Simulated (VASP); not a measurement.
# Al3Ru2 (I4mm) in VASP: single point with PBEsol

Aim: the single point of Al3Ru2 with PBEsol.

All numbers are computed with VASP 6.6.1; they aren't measurements. Logs are shortened: lines on timing, memory, paths and dates and some standing lists are left out, and cuts for length are marked.

## Step 1: The cell of the first run

The structure is tetragonal, space group I4mm (No. 107). Conventional cell: a = 3.078 Å, b = 3.078 Å, c = 14.286 Å, α = 90.00°, β = 90.00°, γ = 90.00°. Within 3.5 Å of Al (site symmetry 4mm) lie 5 Ru at 2.65 to 2.77 Å and 9 Al at 2.65 to 3.08 Å. Within 3.3 Å of Al (site symmetry 4mm) lie 8 Ru at 2.51 to 2.70 Å and 6 Al at 2.77 to 3.08 Å. Al (site symmetry 4mm) has 5 Ru at 2.51 to 3.02 Å and 9 Al at 2.65 to 3.08 Å within 3.3 Å. Ru (site symmetry 4mm) has 9 Al at 2.51 to 2.77 Å and 5 Ru at 2.86 to 3.08 Å within 3.3 Å. Within 3.3 Å of Ru (site symmetry 4mm) lie 9 Al at 2.51 to 3.02 Å and 5 Ru at 2.86 to 3.08 Å.

## Step 2: Single point, PBEsol

Contents of INCAR:

```
SYSTEM = Al3Ru2
PREC = Accurate
ENCUT = 520
EDIFF = 1E-6
ISMEAR = 0
SIGMA = 0.1
LREAL = .FALSE.
LASPH = .TRUE.
NELM = 60
ALGO = Fast
ISIF = 2
LWAVE = .FALSE.
LCHARG = .FALSE.
GGA = PS
NBANDS = 26
```

Contents of KPOINTS:

```
Automatic mesh
0
G
  16 16 16
  0 0 0
```

Contents of POSCAR:

```
Al3Ru2
1.0
   -1.5389008750      1.5389008750      7.1431020300
    1.5389008750     -1.5389008750      7.1431020300
    1.5389008750      1.5389008750     -7.1431020300
Al Ru
3 2
Direct
    0.0000000000      0.0000000000      0.0000000000
    0.8061846200      0.8061846200      0.0000000000
    0.6058685700      0.6058685700      0.0000000000
    0.1938153800      0.1938153800      0.0000000000
    0.3941314300      0.3941314300      0.0000000000
```

Potentials or basis: VASP PAW PBE potentials, release 64 (Al, Ru_pv).

Started as:

```sh
cat potpaw_PBE.64/Al/POTCAR potpaw_PBE.64/Ru_pv/POTCAR > POTCAR
mpirun -np 1 vasp_std > vasp.out
```

OUTCAR:

```text
SYSTEM = Al3Ru2
   PREC = Accurate
   ENCUT = 520
   EDIFF = 1E-6
   ISMEAR = 0
   LREAL = .FALSE.
   LASPH = .TRUE.
   NELM = 60
   ISIF = 2
   GGA = PS

 ion  position               nearest neighbor table
   1  0.000  0.000  0.000-   5 2.65   3 2.65   3 2.65   3 2.65   3 2.65   5 2.65   5 2.65   5 2.65
                             2 2.77   4 2.77
   2  0.806  0.806  0.000-   5 2.51   5 2.51   5 2.51   5 2.51   4 2.70   4 2.70   4 2.70   4 2.70
                             1 2.77   3 2.86
   3  0.606  0.606  0.000-   4 2.51   4 2.51   4 2.51   4 2.51   1 2.65   1 2.65   1 2.65   1 2.65
                             2 2.86   5 3.02
   4  0.194  0.194  0.000-   3 2.51   3 2.51   3 2.51   3 2.51   2 2.70   2 2.70   2 2.70   2 2.70
                             1 2.77   5 2.86
   5  0.394  0.394  0.000-   2 2.51   2 2.51   2 2.51   2 2.51   1 2.65   1 2.65   1 2.65   1 2.65
                             4 2.86   3 3.02

  LATTYP: Found a body centered tetragonal cell.
 ALAT       =     3.0778017500
 C/A-ratio  =     4.6416907977

  Lattice vectors:

 A1 = (  -1.5389008750,   1.5389008750,   7.1431020300)
 A2 = (   1.5389008750,  -1.5389008750,   7.1431020300)
 A3 = (   1.5389008750,   1.5389008750,  -7.1431020300)

Analysis of symmetry for initial positions (statically):
=====================================================================
 Subroutine PRICEL returns:
 Original cell was already a primitive cell.

 Routine SETGRP: Setting up the symmetry group for a
 body centered tetragonal supercell.

 Subroutine GETGRP returns: Found  8 space group operations
 (whereof  8 operations were pure point group operations)
 out of a pool of 16 trial point group operations.

The static configuration has the point symmetry C_4v.

Analysis of symmetry for dynamics (positions and initial velocities):
=====================================================================
 Subroutine PRICEL returns:
 Original cell was already a primitive cell.

 Routine SETGRP: Setting up the symmetry group for a
 body centered tetragonal supercell.

 Subroutine GETGRP returns: Found  8 space group operations
 (whereof  8 operations were pure point group operations)
 out of a pool of 16 trial point group operations.

The dynamic configuration has the point symmetry C_4v.

[... 96 lines left out ...]
   ISTART =      0    job   : 0-new  1-cont  2-samecut
   ICHARG =      2    charge: 1-file 2-atom 10-const
   ISPIN  =      1    spin polarized calculation?
   LNONCOLLINEAR =      F non collinear calculations
   LSORBIT =      F    spin-orbit coupling
   LASPH  =      T    aspherical Exc in radial PAW
   ENCUT  =  520.0 eV  38.22 Ry    6.18 a.u.  13.88 13.88 13.88*2*pi/ulx,y,z
   NELM   =     60;   NELMIN=  2; NELMDL= -5     # of ELM steps
   EDIFF  = 0.1E-05   stopping-criterion for ELM
   LREAL  =      F    real-space projection
   EDIFFG = 0.1E-04   stopping-criterion for IOM
   NSW    =      0    number of steps for IOM
   IBRION =     -1    ionic relax: 0-MD 1-quasi-New 2-CG
   NFREE  =      0    steps in history (QN), initial steepest desc. (CG)
   ISIF   =      2    stress and relaxation
   ISYM   =      2    0-nonsym 1-usesym 2-fastsym
   POTIM  = 0.5000    time-step for ionic-motion
   TEBEG  =    0.0;   TEEND  =   0.0 temperature during run
   PSTRESS=    0.0 pullay stress
   NELECT =      37.0000    total number of electrons
   NUPDOWN=      -1.0000    fix difference up-down
   EMIN   =  10.00;   EMAX   =-10.00  energy-range for DOS
   EFERMI =   0.00;   METHOD = LEGACY
   ISMEAR =     0;   SIGMA  =   0.10  broadening in eV -4-tet -1-fermi 0-gaus
   EFERMI_NEDOS =   21; number of points for ismear=-14 and -15
   IALGO  =     68    algorithm
   IMIX   =      4    mixing-type and parameters
     AMIX     =   0.40;   BMIX     =  1.00
     AMIX_MAG =   1.60;   BMIX_MAG =  1.00
  volume/ion in A,a.u.               =      13.53        91.33
  Fermi-wavevector in a.u.,A,eV,Ry     =   1.338709  2.529792 24.383552  1.792140
  Thomas-Fermi vector in A             =   2.467158
   LORBIT       =      0    0 simple, 1 ext, 2 COOP (PROOUT), +10 PAW based schemes
   GGA     = PS    functional components
   LHFCALC =     F    Hartree Fock is set to
   AEXX    =    0.0000 exact exchange contribution
   IVDW    =     0    specifies the selected vdW correction
   LEPSILON=     F    determine dielectric tensor
   LRPA    =     F    only Hartree local field effects (RPA)
 non-spin polarized calculation
 RMM-DIIS sequential band-by-band and
 Gauss-broadening in eV      SIGMA  =   0.10
  energy-cutoff  :      520.00
  volume of cell :       67.67
 maximum number of plane-waves:      1846
   NGX = 27   NGY = 27   NGZ = 27

 number of electron      36.9999998 magnetization

 Free energy of the ion-electron system (eV)
  ---------------------------------------------------
  ext. energy  EPLUGINS =         0.00000000
  ---------------------------------------------------
  free energy    TOTEN  =       -35.64744744 eV

  energy without entropy =      -35.63816006  energy(sigma->0) =      -35.64280375

 E-fermi :  10.3751     XC(G=0): -12.2926

 val. band max:       10.3687267761   @ k =   0.3125   0.1875   0.0625
 cond. band min:      10.3774709973   @ k =   0.3125   0.1875   0.1250
 fundamental gap:      0.0087442212
 Fermi energy:        10.3750775230

 k-point     1 :       0.0000    0.0000    0.0000
  band No.  band energies     occupation
      1     -31.5270      2.00000
      2     -31.4388      2.00000
      3     -31.4388      2.00000
      4     -31.3775      2.00000
      5     -31.3775      2.00000
      6     -31.3655      2.00000
[... 685 lines left out ...]
     25      16.2760      0.00000
     26      17.3732      0.00000

 [... further k-points ...]
[... 5 lines left out ...]
  --------------------------------------------------------------------------------------
  -------------------------------------------------------------------------------------
  Total        0.1650893      0.1650893     -0.5738498      0.0000000     -0.0000000      0.0000000
  in kB        3.9089621      3.9089621    -13.5875350      0.0000000     -0.0000000      0.0000000
  external PRESSURE =      -1.9232036 kB  Pullay stress =       0.0000000 kB

 VOLUME and BASIS-vectors are now :
 -----------------------------------------------------------------------------
  energy-cutoff  :      520.00
  volume of cell :       67.67
      direct lattice vectors                 reciprocal lattice vectors
    -1.538900875  1.538900875  7.143102030     0.000000000  0.324907217  0.069997600
     1.538900875 -1.538900875  7.143102030     0.324907217  0.000000000  0.069997600
     1.538900875  1.538900875 -7.143102030     0.324907217  0.324907217  0.000000000

 POSITION                                       TOTAL-FORCE (eV/Angst)
 -----------------------------------------------------------------------------------
      0.00000      0.00000      0.00000         0.000000      0.000000     -1.471053
      0.00000      0.00000     11.51732        -0.000000     -0.000000     -1.330585
      0.00000      0.00000      8.65556         0.000000      0.000000      0.701536
      0.00000      0.00000      2.76889        -0.000000     -0.000000     -0.458606
      0.00000      0.00000      5.63064        -0.000000     -0.000000      2.558707
 -----------------------------------------------------------------------------------
    total drift:                                0.000001      0.000001      0.000424

  FREE ENERGIE OF THE ION-ELECTRON SYSTEM (eV)
  ---------------------------------------------------
  free  energy   TOTEN  =       -35.6474474415 eV

  energy  without entropy=      -35.6381600626  energy(sigma->0) =      -35.64280375
```

OSZICAR:

```text
N       E                     dE             d eps       ncg     rms          rms(c)
DAV:   1     0.295427754262E+03    0.29543E+03   -0.19952E+04 19412   0.134E+03
DAV:   2    -0.275556510588E+02   -0.32298E+03   -0.31365E+03 19076   0.381E+02
DAV:   3    -0.371312674873E+02   -0.95756E+01   -0.93725E+01 22504   0.639E+01
DAV:   4    -0.372490304340E+02   -0.11776E+00   -0.11742E+00 21066   0.678E+00
DAV:   5    -0.372513520282E+02   -0.23216E-02   -0.23214E-02 22252   0.101E+00    0.190E+01
RMM:   6    -0.361513745255E+02    0.11000E+01   -0.89605E+00 18378   0.186E+01    0.411E+00
RMM:   7    -0.357170975231E+02    0.43428E+00   -0.11090E+00 18370   0.705E+00    0.363E+00
RMM:   8    -0.356551675975E+02    0.61930E-01   -0.12204E-01 20055   0.211E+00    0.101E+00
RMM:   9    -0.356524403236E+02    0.27273E-02   -0.33595E-02 20185   0.102E+00    0.576E-01
RMM:  10    -0.356478016782E+02    0.46386E-02   -0.96404E-03 19990   0.637E-01    0.210E-01
RMM:  11    -0.356475262572E+02    0.27542E-03   -0.26211E-03 20504   0.324E-01    0.102E-01
RMM:  12    -0.356474532723E+02    0.72985E-04   -0.72790E-04 20679   0.177E-01    0.558E-02
RMM:  13    -0.356474460835E+02    0.71888E-05   -0.15462E-04 21668   0.838E-02    0.208E-02
RMM:  14    -0.356474489020E+02   -0.28185E-05   -0.49585E-05 21917   0.433E-02    0.164E-02
RMM:  15    -0.356474469668E+02    0.19352E-05   -0.12665E-05 20832   0.245E-02    0.780E-03
RMM:  16    -0.356474474415E+02   -0.47473E-06   -0.47535E-06 17628   0.120E-02
   1 F= -.35647447E+02 E0= -.35642804E+02  d E =-.928738E-02
```

stdout:

```text
POSCAR found type information on POSCAR AlRu
 POSCAR found :  2 types and       5 ions
 scaLAPACK will be used
 -----------------------------------------------------------------------------
|                                                                             |
|                                                                             |
|     You enforced a specific xc type in the INCAR file but a different       |
|     I HOPE YOU KNOW WHAT YOU ARE DOING!                                     |
|                                                                             |
 -----------------------------------------------------------------------------

 LDA part: xc-table for (Slater+PW92), standard interpolation
 POSCAR, INCAR and KPOINTS ok, starting setup
 FFT: planning ... GRIDC
 FFT: planning ... GRID_SOFT
 FFT: planning ... GRID
 WAVECAR not read
 entering main loop
```

Wall time 24 min (1 thread of AMD EPYC 9R45 (Zen 5), shared host); peak memory 0.76 GiB.

What came out:

```yaml
Free_energy: -35.6474 eV
Pressure: -0.2 GPa
Largest_force: 2.559 eV/Å
Band_gap_on_the_k_mesh: zero (an odd number of electrons rules out a gap without spin polarisation)
```

Forces on the atoms (eV/Å):
```
Al   0.000  0.000 -1.471
Al   0.000  0.000 -1.331
Al   0.000  0.000  0.702
Ru   0.000  0.000 -0.459
Ru   0.000  0.000  2.559
```

Stress tensor (GPa, compression positive):
```
 0.39  0.00  0.00
 0.00  0.39  0.00
 0.00  0.00 -1.36
```

Levels at points of the mesh, in eV from the Fermi level:
| k point | band 16 | band 17 | band 18 | band 19 | band 20 | band 21 | band 22 | band 23 |
| --- | --- | --- | --- | --- | --- | --- | --- | --- |
| (0.00, 0.00, 0.00) | -0.66 | -0.66 | -0.19 | 0.03 | 3.90 | 4.24 | 5.22 | 5.22 |
| (0.50, 0.00, 0.00) | -1.56 | -1.40 | -1.15 | -0.17 | 1.35 | 1.66 | 3.82 | 4.54 |
| (0.50, 0.50, 0.00) | -0.46 | 0.26 | 0.72 | 1.12 | 1.23 | 2.08 | 2.29 | 3.60 |
| (0.50, 0.50, 0.50) | -0.35 | -0.35 | -0.18 | 0.02 | 2.76 | 4.20 | 4.20 | 5.42 |

Caveat: the PAW data sets were made with another functional, which shifts forces and pressure a little.
